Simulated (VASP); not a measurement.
# Nd (Fm-3m) in VASP: single point with PBE

Aim: the single point of Nd with PBE.

Everything below comes from runs of VASP 6.6.1. Logs are shortened: lines on timing, memory, paths and dates and some standing lists are left out, and cuts for length are marked.

## Step 1: The cell of the first run

It takes space group Fm-3m (No. 225, cubic). Conventional cell: a = 4.917 Å, b = 4.917 Å, c = 4.917 Å, α = 90.00°, β = 90.00°, γ = 90.00°. Within 4.6 Å of Nd (site symmetry m-3m) lie 12 Nd at 3.48 Å.

This isn't the form of Nd at room conditions, which is double hcp.

## Step 2: Single point, PBE, collinear spin, ferromagnetic start

INCAR

```
SYSTEM = Nd
  PREC = Accurate
  ENCUT = 600
  EDIFF = 1E-6
  ISMEAR = 0
  SIGMA = 0.05
  LREAL = .FALSE.
  LASPH = .TRUE.
  NELM = 200
  ALGO = Normal
  ISIF = 2
  LWAVE = .FALSE.
  LCHARG = .FALSE.
  ISPIN = 2
  MAGMOM = 3
  LORBIT = 11
  LMAXMIX = 6
  GGA = PE
  NBANDS = 17
  GGA_COMPAT = .FALSE.
```

KPOINTS

```
Automatic mesh
0
G
  14 14 14
  0 0 0
```

POSCAR

```
Nd
1.0
    0.0000000000      2.4585000000      2.4585000000
    2.4585000000      0.0000000000      2.4585000000
    2.4585000000      2.4585000000      0.0000000000
Nd
1
Direct
    0.0000000000      0.0000000000      0.0000000000
```

Potentials or basis: VASP PAW PBE potentials, release 64 (Nd).

Command:

```
cat potpaw_PBE.64/Nd/POTCAR > POTCAR
mpirun -np 1 vasp_std > vasp.out
```

OUTCAR:

```text
SYSTEM = Nd
   PREC = Accurate
   ENCUT = 600
   EDIFF = 1E-6
   ISMEAR = 0
   LREAL = .FALSE.
   LASPH = .TRUE.
   NELM = 200
   ISIF = 2
   ISPIN = 2
   LORBIT = 11
   GGA = PE

 ion  position               nearest neighbor table
   1  0.000  0.000  0.000-

  LATTYP: Found a face centered cubic cell.
 ALAT       =     4.9170000000

  Lattice vectors:

 A1 = (   0.0000000000,   2.4585000000,   2.4585000000)
 A2 = (   2.4585000000,   0.0000000000,   2.4585000000)
 A3 = (   2.4585000000,   2.4585000000,   0.0000000000)

Analysis of symmetry for initial positions (statically):
=====================================================================
 Subroutine PRICEL returns:
 Original cell was already a primitive cell.

 Routine SETGRP: Setting up the symmetry group for a
 face centered cubic supercell.

 Subroutine GETGRP returns: Found 48 space group operations
 (whereof 48 operations were pure point group operations)
 out of a pool of 48 trial point group operations.

The static configuration has the point symmetry O_h .

Analysis of symmetry for dynamics (positions and initial velocities):
=====================================================================
 Subroutine PRICEL returns:
 Original cell was already a primitive cell.

 Routine SETGRP: Setting up the symmetry group for a
 face centered cubic supercell.

 Subroutine GETGRP returns: Found 48 space group operations
 (whereof 48 operations were pure point group operations)
 out of a pool of 48 trial point group operations.

The dynamic configuration has the point symmetry O_h .

Analysis of structural, dynamic, and magnetic symmetry:
=====================================================================
 Subroutine PRICEL returns:
 Original cell was already a primitive cell.

 Routine SETGRP: Setting up the symmetry group for a
 face centered cubic supercell.

 Subroutine GETGRP returns: Found 48 space group operations
 (whereof 48 operations were pure point group operations)
 out of a pool of 48 trial point group operations.

The overall configuration has the point symmetry O_h .

 Subroutine INISYM returns: Found 48 space group operations
 (whereof 48 operations are pure point group operations),
 and found     1 'primitive' translations

----------------------------------------------------------------------------------------

                                     Primitive cell

  volume of cell :      29.7194

  direct lattice vectors                    reciprocal lattice vectors
     0.000000000  2.458500000  2.458500000    -0.203376042  0.203376042  0.203376042
     2.458500000  0.000000000  2.458500000     0.203376042 -0.203376042  0.203376042
     2.458500000  2.458500000  0.000000000     0.203376042  0.203376042 -0.203376042

  length of vectors
     3.476844043  3.476844043  3.476844043     0.352257638  0.352257638  0.352257638

  position of ions in fractional coordinates (direct lattice)
     0.000000000  0.000000000  0.000000000

  ion indices of the primitive-cell ions
   primitive index   ion index
                 1           1

----------------------------------------------------------------------------------------

 KPOINTS: Automatic mesh

Automatic generation of k-mesh.
 Grid dimensions read from file:
 generate k-points for:   14   14   14

 Generating k-lattice:

  Cartesian coordinates                     Fractional coordinates (reciprocal lattice)
    -0.014526860  0.014526860  0.014526860     0.071428571  0.000000000  0.000000000
     0.014526860 -0.014526860  0.014526860     0.000000000  0.071428571  0.000000000
     0.014526860  0.014526860 -0.014526860     0.000000000  0.000000000  0.071428571

  Length of vectors
     0.025161260  0.025161260  0.025161260

  Shift w.r.t. Gamma in fractional coordinates (k-lattice)
     0.000000000  0.000000000  0.000000000

 Subroutine IBZKPT returns following result:
 ===========================================

 Found    104 irreducible k-points:

 Following reciprocal coordinates:
            Coordinates               Weight
  0.000000  0.000000  0.000000      1.000000
  0.071429  0.000000  0.000000      8.000000
  0.142857  0.000000  0.000000      8.000000
  0.214286  0.000000  0.000000      8.000000
  0.285714  0.000000  0.000000      8.000000
  0.357143  0.000000  0.000000      8.000000
[... 16 lines left out ...]
  0.214286  0.142857  0.000000     24.000000
  0.285714  0.142857  0.000000     24.000000
 [... further k-points ...]
   k-points           NKPTS =    104   k-points in BZ     NKDIM =    104   number of bands    NBANDS=     17
   number of dos      NEDOS =    301   number of ions     NIONS =      1
   total plane-waves  NPLWV =  21952
   dimension x,y,z NGX =    28 NGY =   28 NGZ =   28
   dimension x,y,z NGXF=    56 NGYF=   56 NGZF=   56
   ions per type =               1
   NGX,Y,Z   is equivalent  to a cutoff of  13.39, 13.39, 13.39 a.u.
   NGXF,Y,Z  is equivalent  to a cutoff of  26.78, 26.78, 26.78 a.u.
 SYSTEM =  Nd
   PREC   = accura    normal or accurate (medium, high low for compatibility)
   ISTART =      0    job   : 0-new  1-cont  2-samecut
   ICHARG =      2    charge: 1-file 2-atom 10-const
   ISPIN  =      2    spin polarized calculation?
   LNONCOLLINEAR =      F non collinear calculations
   LSORBIT =      F    spin-orbit coupling
   LASPH  =      T    aspherical Exc in radial PAW
   ENCUT  =  600.0 eV  44.10 Ry    6.64 a.u.   6.94  6.94  6.94*2*pi/ulx,y,z
   NELM   =    200;   NELMIN=  2; NELMDL= -5     # of ELM steps
   EDIFF  = 0.1E-05   stopping-criterion for ELM
   LREAL  =      F    real-space projection
   EDIFFG = 0.1E-04   stopping-criterion for IOM
   NSW    =      0    number of steps for IOM
   IBRION =     -1    ionic relax: 0-MD 1-quasi-New 2-CG
   NFREE  =      0    steps in history (QN), initial steepest desc. (CG)
   ISIF   =      2    stress and relaxation
   ISYM   =      2    0-nonsym 1-usesym 2-fastsym
   POTIM  = 0.5000    time-step for ionic-motion
   TEBEG  =    0.0;   TEEND  =   0.0 temperature during run
   PSTRESS=    0.0 pullay stress
   NELECT =      14.0000    total number of electrons
   NUPDOWN=      -1.0000    fix difference up-down
   EMIN   =  10.00;   EMAX   =-10.00  energy-range for DOS
   EFERMI =   0.00;   METHOD = LEGACY
   ISMEAR =     0;   SIGMA  =   0.05  broadening in eV -4-tet -1-fermi 0-gaus
   EFERMI_NEDOS =   21; number of points for ismear=-14 and -15
   IALGO  =     38    algorithm
   IMIX   =      4    mixing-type and parameters
     AMIX     =   0.40;   BMIX     =  1.00
     AMIX_MAG =   1.60;   BMIX_MAG =  1.00
  volume/ion in A,a.u.               =      29.72       200.56
  Fermi-wavevector in a.u.,A,eV,Ry     =   1.273808  2.407148 22.076633  1.622587
  Thomas-Fermi vector in A             =   2.406611
   LORBIT       =     11    0 simple, 1 ext, 2 COOP (PROOUT), +10 PAW based schemes
   GGA     = PE    functional components
   LHFCALC =     F    Hartree Fock is set to
   AEXX    =    0.0000 exact exchange contribution
   IVDW    =     0    specifies the selected vdW correction
   LEPSILON=     F    determine dielectric tensor
   LRPA    =     F    only Hartree local field effects (RPA)
 spin polarized calculation
 Gauss-broadening in eV      SIGMA  =   0.05
  energy-cutoff  :      600.00
  volume of cell :       29.72
 maximum number of plane-waves:      1010
   NGX = 13   NGY = 13   NGZ = 13

 number of electron      13.9999995 magnetization       3.9614633

 Free energy of the ion-electron system (eV)
  ---------------------------------------------------
  ext. energy  EPLUGINS =         0.00000000
  ---------------------------------------------------
  free energy    TOTEN  =        -6.45009677 eV

  energy without entropy =       -6.44654047  energy(sigma->0) =       -6.44831862

 E-fermi :   5.5465     XC(G=0): -10.5364

 val. band max:        5.5448840824   @ k =   0.2857   0.0714   0.0000
 cond. band min:       5.5550118469   @ k =   0.5000   0.2857   0.1429
 fundamental gap:      0.0101277645
 Fermi energy:         5.5464650100

 spin component 1

 k-point     1 :       0.0000    0.0000    0.0000
  band No.  band energies     occupation
      1     -31.7015      1.00000
      2     -12.0273      1.00000
      3     -12.0273      1.00000
      4     -12.0273      1.00000
      5       1.6268      1.00000
      6       5.4721      0.98231
[... 9 lines left out ...]
     16      10.2534      0.00000
     17      10.2535      0.00000

 k-point     2 :       0.0714    0.0000    0.0000
  band No.  band energies     occupation
      1     -31.6897      1.00000
      2     -12.1277      1.00000
      3     -12.0387      1.00000
      4     -12.0387      1.00000
      5       1.8126      1.00000
      6       5.4330      0.99934
[... 9 lines left out ...]
     16      10.1645      0.00000
     17      10.1645      0.00000
[... 421 lines left out ...]
 k-point    24 :       0.2857    0.1429    0.0000
  band No.  band energies     occupation
      1     -31.5578      1.00000
      2     -12.9493      1.00000
      3     -12.2668      1.00000
      4     -12.2513      1.00000
      5       3.6059      1.00000
      6       5.1095      1.00000
[... 9 lines left out ...]
     16       9.7117      0.00000
     17      11.2554      0.00000

 [... further k-points ...]

 spin component 2

 k-point     1 :       0.0000    0.0000    0.0000
  band No.  band energies     occupation
      1     -30.1024      1.00000
      2     -10.7303      1.00000
      3     -10.7303      1.00000
      4     -10.7303      1.00000
      5       2.5142      1.00000
      6       7.1098      0.00000
[... 9 lines left out ...]
     16      11.0624      0.00000
     17      11.0624      0.00000

 k-point     2 :       0.0714    0.0000    0.0000
  band No.  band energies     occupation
      1     -30.0897      1.00000
      2     -10.8372      1.00000
      3     -10.7421      1.00000
      4     -10.7421      1.00000
      5       2.7043      1.00000
      6       7.0142      0.00000
[... 9 lines left out ...]
     16      10.9821      0.00000
     17      10.9821      0.00000
[... 421 lines left out ...]
 k-point    24 :       0.2857    0.1429    0.0000
  band No.  band energies     occupation
      1     -29.9471      1.00000
      2     -11.7050      1.00000
      3     -10.9816      1.00000
      4     -10.9644      1.00000
      5       4.5141      1.00000
      6       6.2847      0.00000
[... 9 lines left out ...]
     16      10.8253      0.00000
     17      12.1719      0.00000

 [... further k-points ...]

------------------------ aborting loop because EDIFF is reached ----------------------------------------

  FORCE on cell =-STRESS in cart. coord.  units (eV):
  Direction    XX          YY          ZZ          XY          YZ          ZX
  --------------------------------------------------------------------------------------
  -------------------------------------------------------------------------------------
  Total        0.5680134      0.5680134      0.5680134      0.0000000      0.0000000      0.0000000
  in kB       30.6216468     30.6216468     30.6216468      0.0000000      0.0000000      0.0000000
  external PRESSURE =      30.6216468 kB  Pullay stress =       0.0000000 kB

 VOLUME and BASIS-vectors are now :
 -----------------------------------------------------------------------------
  energy-cutoff  :      600.00
  volume of cell :       29.72
      direct lattice vectors                 reciprocal lattice vectors
     0.000000000  2.458500000  2.458500000    -0.203376042  0.203376042  0.203376042
     2.458500000  0.000000000  2.458500000     0.203376042 -0.203376042  0.203376042
     2.458500000  2.458500000  0.000000000     0.203376042  0.203376042 -0.203376042

 POSITION                                       TOTAL-FORCE (eV/Angst)
 -----------------------------------------------------------------------------------
      0.00000      0.00000      0.00000         0.000000     -0.000000      0.000000
 -----------------------------------------------------------------------------------
    total drift:                               -0.000000     -0.000000     -0.000000

  FREE ENERGIE OF THE ION-ELECTRON SYSTEM (eV)
  ---------------------------------------------------
  free  energy   TOTEN  =        -6.4500967707 eV

  energy  without entropy=       -6.4465404697  energy(sigma->0) =       -6.44831862

 total charge

# of ion       s       p       d       f       tot
--------------------------------------------------
    1        2.029   5.323   0.668   3.242  11.262

 magnetization (x)

# of ion       s       p       d       f       tot
--------------------------------------------------
    1       -0.005  -0.088   0.209   3.193   3.309
```

Wall time 2.1 min (1 thread of Intel Xeon Platinum 8375C at 2.90GHz (Ice Lake), shared host); peak memory 0.26 GiB.

Results:

* Free energy: -6.4501 eV
* Pressure: 3.1 GPa
* Band gap on the k mesh: zero (filled and empty bands overlap)
* Net moment: 3.96 μB per cell
* Site moments: Nd +3.31 μB
* Valence electrons inside the program's atomic spheres: Nd 11.26

Levels at points of the mesh, in eV from the Fermi level:
Spin up:
```
           k point  band 6  band 7  band 8  band 9  band 10  band 11  band 12  band 13
(0.00, 0.00, 0.00)   -0.07   -0.07   -0.07    0.16     0.24     0.24     0.24     1.73
(0.50, 0.00, 0.00)   -0.45   -0.45   -0.06   -0.04     0.57     0.57     0.72     1.52
(0.50, 0.50, 0.00)   -1.71   -0.44   -0.39   -0.39     0.39     0.53     0.53     0.90
```
Spin down:
```
           k point  band 3  band 4  band 5  band 6  band 7  band 8
(0.00, 0.00, 0.00)  -16.28  -16.28   -3.03    1.56    1.91    1.91
(0.50, 0.00, 0.00)  -16.51  -16.51   -1.17    1.50    2.19    2.26
(0.50, 0.50, 0.00)  -16.93  -16.93   -1.76   -0.74    2.07    2.26
```

Caveat: the magnetic or orbital state may not be the lowest; the cell stands under pressure; spin-orbit coupling is left out, which moves the levels of the heavy elements; semilocal functionals describe open f shells poorly, which spoils levels, moments and volumes.
